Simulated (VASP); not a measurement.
## SnSe: single point with r2SCAN

The system is SnSe.

```
Sn Se
1.0
     0.00000    3.39729    3.39729
     3.39729    0.00000    3.39729
     3.39729    3.39729    0.00000
Sn Se
1 1
Cartesian
  0.0000 0.0000 0.0000
  1.6986 1.6986 1.6986
```

| Item | Value |
| --- | --- |
| Program | VASP 6.6.1 |
| Task | single point |
| Functional | r2SCAN |
| Potentials or basis | VASP PAW PBE potentials, release 64 (Sn_d, Se) |
| Cutoff | 520 eV |
| k mesh | 6 × 6 × 6 |
| Occupations | fermi-dirac, width 0.02 eV |
| Spin | no spin polarisation |

The pressure is -1.0 GPa and the band gap on the k mesh is 0.31 eV (least direct gap 0.79 eV).

Levels at points of the mesh, in eV from the valence-band top:
| k point | band 8 | band 9 | band 10 | band 11 | band 12 | band 13 |
| --- | --- | --- | --- | --- | --- | --- |
| (0.00, 0.00, 0.00) | -2.24 | -2.24 | -2.24 | 1.77 | 1.77 | 1.77 |
| (0.50, 0.00, 0.00) | -2.75 | -2.75 | -2.02 | 2.54 | 2.54 | 3.60 |
| (0.50, 0.50, 0.00) | -3.43 | -3.43 | -0.48 | 0.31 | 4.65 | 4.65 |

Run time: 45 s on 1 thread of Intel(R) Xeon(R) 6975P-C (Granite Rapids), with other jobs on the host, peak memory 0.21 GiB.

Caveat: the structure was generated, so it needn't be the stable form of SnSe; semilocal functionals underestimate gaps, and a narrow one can read as zero; the PAW data sets were made with another functional, which shifts forces and pressure a little; spin-orbit coupling is left out, which moves the levels of the heavy elements. A k mesh can miss the band edges.
